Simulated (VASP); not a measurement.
# YN (Fm-3m) in VASP: notebook, part 2 of 2

VASP 6.6.1.

## (4) Single point, PBE

INCAR reads:

```
PREC = Accurate ; ENCUT = 600
EDIFF = 1E-6 ; ISMEAR = 0
SIGMA = 0.020999999999999998 ; LREAL = F
LASPH = T ; NELM = 120
ALGO = Normal ; ISIF = 2
LWAVE = F ; LCHARG = F
GGA = PE ; NBANDS = 15
GGA_COMPAT = F
```

KPOINTS reads:

```
regular mesh
0
Gamma
  9 9 9
```

POSCAR reads:

```
YN
1.0
    0.0000000000      2.4385000000      2.4385000000
    2.4385000000      0.0000000000      2.4385000000
    2.4385000000      2.4385000000      0.0000000000
Y N
1 1
Direct
    0.0000000000      0.0000000000      0.0000000000
    0.5000000000      0.5000000000      0.5000000000
```

Potentials or basis: VASP PAW PBE potentials, release 64 (Y_sv, N).

Run with:

```bash
$ cat potpaw_PBE.64/Y_sv/POTCAR potpaw_PBE.64/N/POTCAR > POTCAR
$ mpirun -np 1 vasp_std > vasp.out
```

OUTCAR:

```text
PREC = Accurate
   ENCUT = 600
   EDIFF = 1E-6
   ISMEAR = 0
   LREAL = F
   LASPH = T
   NELM = 120
   ISIF = 2
   GGA = PE

 ion  position               nearest neighbor table
   1  0.000  0.000  0.000-   2 2.44   2 2.44   2 2.44   2 2.44   2 2.44   2 2.44
   2  0.500  0.500  0.500-   1 2.44   1 2.44   1 2.44   1 2.44   1 2.44   1 2.44

  LATTYP: Found a face centered cubic cell.
 ALAT       =     4.8770000000

  Lattice vectors:

 A1 = (   0.0000000000,   2.4385000000,   2.4385000000)
 A2 = (   2.4385000000,   0.0000000000,   2.4385000000)
 A3 = (   2.4385000000,   2.4385000000,   0.0000000000)

Analysis of symmetry for initial positions (statically):
=====================================================================
 Subroutine PRICEL returns:
 Original cell was already a primitive cell.

 Routine SETGRP: Setting up the symmetry group for a
 face centered cubic supercell.

 Subroutine GETGRP returns: Found 48 space group operations
 (whereof 48 operations were pure point group operations)
 out of a pool of 48 trial point group operations.

The static configuration has the point symmetry O_h .

Analysis of symmetry for dynamics (positions and initial velocities):
=====================================================================
 Subroutine PRICEL returns:
 Original cell was already a primitive cell.

 Routine SETGRP: Setting up the symmetry group for a
 face centered cubic supercell.

 Subroutine GETGRP returns: Found 48 space group operations
 (whereof 48 operations were pure point group operations)
 out of a pool of 48 trial point group operations.

The dynamic configuration has the point symmetry O_h .

 Subroutine INISYM returns: Found 48 space group operations
 (whereof 48 operations are pure point group operations),
 and found     1 'primitive' translations

----------------------------------------------------------------------------------------

                                     Primitive cell

  volume of cell :      29.0000

  direct lattice vectors                    reciprocal lattice vectors
     0.000000000  2.438500000  2.438500000    -0.205044084  0.205044084  0.205044084
     2.438500000  0.000000000  2.438500000     0.205044084 -0.205044084  0.205044084
     2.438500000  2.438500000  0.000000000     0.205044084  0.205044084 -0.205044084

  length of vectors
     3.448559772  3.448559772  3.448559772     0.355146772  0.355146772  0.355146772

  position of ions in fractional coordinates (direct lattice)
     0.000000000  0.000000000  0.000000000
     0.500000000  0.500000000  0.500000000

  ion indices of the primitive-cell ions
   primitive index   ion index
                 1           1
                 2           2

----------------------------------------------------------------------------------------

 KPOINTS: regular mesh

Automatic generation of k-mesh.
 Grid dimensions read from file:
 generate k-points for:    9    9    9

 Generating k-lattice:

  Cartesian coordinates                     Fractional coordinates (reciprocal lattice)
    -0.022782676  0.022782676  0.022782676     0.111111111  0.000000000  0.000000000
     0.022782676 -0.022782676  0.022782676     0.000000000  0.111111111  0.000000000
     0.022782676  0.022782676 -0.022782676     0.000000000  0.000000000  0.111111111

  Length of vectors
     0.039460752  0.039460752  0.039460752

  Shift w.r.t. Gamma in fractional coordinates (k-lattice)
     0.000000000  0.000000000  0.000000000

 Subroutine IBZKPT returns following result:
 ===========================================

 Found     35 irreducible k-points:

 Following reciprocal coordinates:
            Coordinates               Weight
  0.000000  0.000000  0.000000      1.000000
  0.111111  0.000000  0.000000      8.000000
  0.222222  0.000000  0.000000      8.000000
  0.333333  0.000000  0.000000      8.000000
  0.444444  0.000000  0.000000      8.000000
  0.111111  0.111111  0.000000      6.000000
[... 16 lines left out ...]
 -0.333333  0.333333  0.000000     12.000000
  0.444444  0.444444  0.000000      6.000000
 [... further k-points ...]
   k-points           NKPTS =     35   k-points in BZ     NKDIM =     35   number of bands    NBANDS=     15
   number of dos      NEDOS =    301   number of ions     NIONS =      2
   total plane-waves  NPLWV =  21952
   dimension x,y,z NGX =    28 NGY =   28 NGZ =   28
   dimension x,y,z NGXF=    56 NGYF=   56 NGZF=   56
   ions per type =               1   1
   NGX,Y,Z   is equivalent  to a cutoff of  13.50, 13.50, 13.50 a.u.
   NGXF,Y,Z  is equivalent  to a cutoff of  27.00, 27.00, 27.00 a.u.
 SYSTEM =  unknown system
   PREC   = accura    normal or accurate (medium, high low for compatibility)
   ISTART =      0    job   : 0-new  1-cont  2-samecut
   ICHARG =      2    charge: 1-file 2-atom 10-const
   ISPIN  =      1    spin polarized calculation?
   LNONCOLLINEAR =      F non collinear calculations
   LSORBIT =      F    spin-orbit coupling
   LASPH  =      T    aspherical Exc in radial PAW
   ENCUT  =  600.0 eV  44.10 Ry    6.64 a.u.   6.89  6.89  6.89*2*pi/ulx,y,z
   NELM   =    120;   NELMIN=  2; NELMDL= -5     # of ELM steps
   EDIFF  = 0.1E-05   stopping-criterion for ELM
   LREAL  =      F    real-space projection
   EDIFFG = 0.1E-04   stopping-criterion for IOM
   NSW    =      0    number of steps for IOM
   IBRION =     -1    ionic relax: 0-MD 1-quasi-New 2-CG
   NFREE  =      0    steps in history (QN), initial steepest desc. (CG)
   ISIF   =      2    stress and relaxation
   ISYM   =      2    0-nonsym 1-usesym 2-fastsym
   POTIM  = 0.5000    time-step for ionic-motion
   TEBEG  =    0.0;   TEEND  =   0.0 temperature during run
   PSTRESS=    0.0 pullay stress
   NELECT =      16.0000    total number of electrons
   NUPDOWN=      -1.0000    fix difference up-down
   EMIN   =  10.00;   EMAX   =-10.00  energy-range for DOS
   EFERMI =   0.00;   METHOD = LEGACY
   ISMEAR =     0;   SIGMA  =   0.02  broadening in eV -4-tet -1-fermi 0-gaus
   EFERMI_NEDOS =   21; number of points for ismear=-14 and -15
   IALGO  =     38    algorithm
   IMIX   =      4    mixing-type and parameters
     AMIX     =   0.40;   BMIX     =  1.00
     AMIX_MAG =   1.60;   BMIX_MAG =  1.00
  volume/ion in A,a.u.               =      14.50        97.85
  Fermi-wavevector in a.u.,A,eV,Ry     =   1.342710  2.537353 24.529520  1.802869
  Thomas-Fermi vector in A             =   2.470842
   LORBIT       =      0    0 simple, 1 ext, 2 COOP (PROOUT), +10 PAW based schemes
   GGA     = PE    functional components
   LHFCALC =     F    Hartree Fock is set to
   AEXX    =    0.0000 exact exchange contribution
   IVDW    =     0    specifies the selected vdW correction
   LEPSILON=     F    determine dielectric tensor
   LRPA    =     F    only Hartree local field effects (RPA)
 non-spin polarized calculation
 Gauss-broadening in eV      SIGMA  =   0.02
  energy-cutoff  :      600.00
  volume of cell :       29.00
 maximum number of plane-waves:       981
   NGX = 13   NGY = 13   NGZ = 13

 number of electron      16.0000002 magnetization

 Free energy of the ion-electron system (eV)
  ---------------------------------------------------
  ext. energy  EPLUGINS =         0.00000000
  ---------------------------------------------------
  free energy    TOTEN  =       -18.22537160 eV

  energy without entropy =      -18.22537160  energy(sigma->0) =      -18.22537160

 E-fermi :   4.3201     XC(G=0): -11.2819

 val. band max:        4.1987593769   @ k =   0.0000   0.0000   0.0000
 cond. band min:       4.4338237514   @ k =   0.4444   0.4444   0.0000
 fundamental gap:      0.2350643746
 Fermi energy:         4.3201267650

 k-point     1 :       0.0000    0.0000    0.0000
  band No.  band energies     occupation
      1     -36.6028      2.00000
      2     -16.2397      2.00000
      3     -16.2397      2.00000
      4     -16.2397      2.00000
      5      -8.7350      2.00000
      6       4.1988      2.00000
      7       4.1988      2.00000
      8       4.1988      2.00000
      9       7.3496      0.00000
     10       7.3496      0.00000
     11       7.3496      0.00000
     12       8.4186      0.00000
     13       9.3469      0.00000
     14       9.3469      0.00000
     15      15.0554      0.00000
[... 397 lines left out ...]
 k-point    24 :       0.4444    0.4444    0.0000
  band No.  band energies     occupation
      1     -36.4454      2.00000
      2     -17.0917      2.00000
      3     -16.5629      2.00000
      4     -16.5629      2.00000
      5      -8.2571      2.00000
      6       2.5521      2.00000
      7       3.7980      2.00000
      8       3.7980      2.00000
      9       4.4338      0.00000
     10      11.0272      0.00000
     11      11.3807      0.00000
     12      12.0816      0.00000
     13      12.0816      0.00000
     14      14.4746      0.00000
     15      16.1231      0.00000

 [... further k-points ...]
[... 5 lines left out ...]
  --------------------------------------------------------------------------------------
  -------------------------------------------------------------------------------------
  Total        0.4895041      0.4895041      0.4895041     -0.0000000     -0.0000000      0.0000000
  in kB       27.0438602     27.0438602     27.0438602     -0.0000000     -0.0000000      0.0000000
  external PRESSURE =      27.0438602 kB  Pullay stress =       0.0000000 kB

 VOLUME and BASIS-vectors are now :
 -----------------------------------------------------------------------------
  energy-cutoff  :      600.00
  volume of cell :       29.00
      direct lattice vectors                 reciprocal lattice vectors
     0.000000000  2.438500000  2.438500000    -0.205044084  0.205044084  0.205044084
     2.438500000  0.000000000  2.438500000     0.205044084 -0.205044084  0.205044084
     2.438500000  2.438500000  0.000000000     0.205044084  0.205044084 -0.205044084

 POSITION                                       TOTAL-FORCE (eV/Angst)
 -----------------------------------------------------------------------------------
      0.00000      0.00000      0.00000         0.000000     -0.000000     -0.000000
      2.43850      2.43850      2.43850        -0.000000      0.000000      0.000000
 -----------------------------------------------------------------------------------
    total drift:                                0.000000      0.000000      0.000000

  FREE ENERGIE OF THE ION-ELECTRON SYSTEM (eV)
  ---------------------------------------------------
  free  energy   TOTEN  =       -18.2253715984 eV

  energy  without entropy=      -18.2253715984  energy(sigma->0) =      -18.22537160
```

Run time: 11 s. Hardware: 1 thread of Intel Xeon 6975P-C (Granite Rapids), shared host; peak memory 0.18 GiB.

What came out:

```
Free energy            : -18.2254 eV
Pressure               : 2.7 GPa
Band gap on the k mesh : 0.23 eV, indirect (least direct gap 0.64 eV)
```

A k mesh can miss the band edges.

## (5) Single point, PBE

INCAR reads:

```
SYSTEM = YN
PREC     = Accurate       ! precision mode
ENCUT    = 600            ! plane-wave cutoff, eV
EDIFF    = 1E-6           ! SCF threshold, eV
ISMEAR   = 0              ! smearing method
SIGMA    = 0.022          ! smearing width, eV
LREAL    = .FALSE.        ! projectors in reciprocal space
LASPH    = .TRUE.         ! aspherical terms in the spheres
NELM     = 120            ! most SCF steps
ALGO     = Normal         ! electronic algorithm
ISIF     = 2              ! what is computed and relaxed
LWAVE    = .FALSE.        ! write WAVECAR
LCHARG   = .FALSE.        ! write CHGCAR
GGA      = PE             ! functional
NBANDS   = 15             ! bands
GGA_COMPAT= .FALSE.
```

KPOINTS reads:

```
Automatic mesh
0
G
  9 9 9
  0 0 0
```

POSCAR is that of step 4.

Run with:

```bash
$ cat potpaw_PBE.64/Y_sv/POTCAR potpaw_PBE.64/N/POTCAR > POTCAR
$ mpirun -np 1 vasp_std > vasp.out
```

Wall time 11 s (1 thread of Intel Xeon 6975P-C (Granite Rapids), shared host); peak memory 0.18 GiB.

The run converged. Its results:

- Free energy: -18.2254 eV
- Pressure: 2.7 GPa
- Band gap on the k mesh: 0.23 eV, indirect (least direct gap 0.64 eV)

Levels at points of the mesh, in eV from the valence-band top:
| k point | band 4 | band 5 | band 6 | band 7 | band 8 | band 9 | band 10 | band 11 | band 12 | band 13 |
| --- | --- | --- | --- | --- | --- | --- | --- | --- | --- | --- |
| (0.00, 0.00, 0.00) | -20.44 | -12.93 | 0.00 | 0.00 | 0.00 | 3.15 | 3.15 | 3.15 | 4.22 | 5.15 |

A k mesh can miss the band edges.

## (6) Single point, PBE

INCAR reads:

```
SYSTEM = YN
PREC = Accurate
ENCUT = 600
EDIFF = 1E-6
ISMEAR = 0
SIGMA = 0.023
LREAL = .False.
LASPH = .True.
NELM = 120
ALGO = Normal
ISIF = 2
LWAVE = .False.
LCHARG = .False.
GGA = PE
NBANDS = 15
GGA_COMPAT = .False.
```

KPOINTS reads:

```
regular mesh
0
Gamma
  9 9 9
  0 0 0
```

POSCAR is that of step 5.

Potentials or basis: VASP PAW PBE potentials, release 64 (Y_sv, N).

Run with:

```bash
$ cat potpaw_PBE.64/Y_sv/POTCAR potpaw_PBE.64/N/POTCAR > POTCAR
$ mpirun -np 1 vasp_std > vasp.out
```

OUTCAR:

```text
SYSTEM = YN
   PREC = Accurate
   ENCUT = 600
   EDIFF = 1E-6
   ISMEAR = 0
   LREAL = .False.
   LASPH = .True.
   NELM = 120
   ISIF = 2
   GGA = PE

 ion  position               nearest neighbor table
   1  0.000  0.000  0.000-   2 2.44   2 2.44   2 2.44   2 2.44   2 2.44   2 2.44
   2  0.500  0.500  0.500-   1 2.44   1 2.44   1 2.44   1 2.44   1 2.44   1 2.44

  LATTYP: Found a face centered cubic cell.
 ALAT       =     4.8770000000

  Lattice vectors:

 A1 = (   0.0000000000,   2.4385000000,   2.4385000000)
 A2 = (   2.4385000000,   0.0000000000,   2.4385000000)
[... 618 lines left out ...]

  FORCE on cell =-STRESS in cart. coord.  units (eV):
  Direction    XX          YY          ZZ          XY          YZ          ZX
  --------------------------------------------------------------------------------------
  -------------------------------------------------------------------------------------
  Total        0.4895065      0.4895065      0.4895065     -0.0000000     -0.0000000      0.0000000
  in kB       27.0439896     27.0439896     27.0439896     -0.0000000     -0.0000000      0.0000000
  external PRESSURE =      27.0439896 kB  Pullay stress =       0.0000000 kB

 VOLUME and BASIS-vectors are now :
 -----------------------------------------------------------------------------
  energy-cutoff  :      600.00
  volume of cell :       29.00
      direct lattice vectors                 reciprocal lattice vectors
     0.000000000  2.438500000  2.438500000    -0.205044084  0.205044084  0.205044084
     2.438500000  0.000000000  2.438500000     0.205044084 -0.205044084  0.205044084
     2.438500000  2.438500000  0.000000000     0.205044084  0.205044084 -0.205044084

 POSITION                                       TOTAL-FORCE (eV/Angst)
 -----------------------------------------------------------------------------------
      0.00000      0.00000      0.00000         0.000000      0.000000     -0.000000
      2.43850      2.43850      2.43850         0.000000      0.000000      0.000000
 -----------------------------------------------------------------------------------
    total drift:                                0.000000      0.000000      0.000000

  FREE ENERGIE OF THE ION-ELECTRON SYSTEM (eV)
  ---------------------------------------------------
  free  energy   TOTEN  =       -18.2253715985 eV

  energy  without entropy=      -18.2253715985  energy(sigma->0) =      -18.22537160
```

Run time: 11 s. Hardware: 1 thread of Intel Xeon 6975P-C (Granite Rapids), shared host; peak memory 0.18 GiB.

What came out:

- Free energy: -18.2254 eV
- Pressure: 2.7 GPa
- Band gap on the k mesh: 0.23 eV, indirect (least direct gap 0.64 eV)

## (7) Overview

| smearing | gap on the mesh (eV) | pressure (GPa) |
| --- | --- | --- |
| gaussian 0.018 eV | 0.23 | 2.7 |
| gaussian 0.019 eV | 0.23 | 2.7 |
| gaussian 0.021 eV | 0.23 | 2.7 |
| gaussian 0.022 eV | 0.23 | 2.7 |
| gaussian 0.023 eV | 0.23 | 2.7 |

Alike in all rows: task single point; level PBE; potentials or basis VASP PAW PBE potentials, release 64 (Y_sv, N); no spin polarisation; cell as given; k mesh 9 × 9 × 9; cutoff (eV) 600.

On the cell as given the gap runs from 0.23 eV (PBE) to 0.23 eV (PBE).

Absolute energies hang on the potentials; compare differences alone.
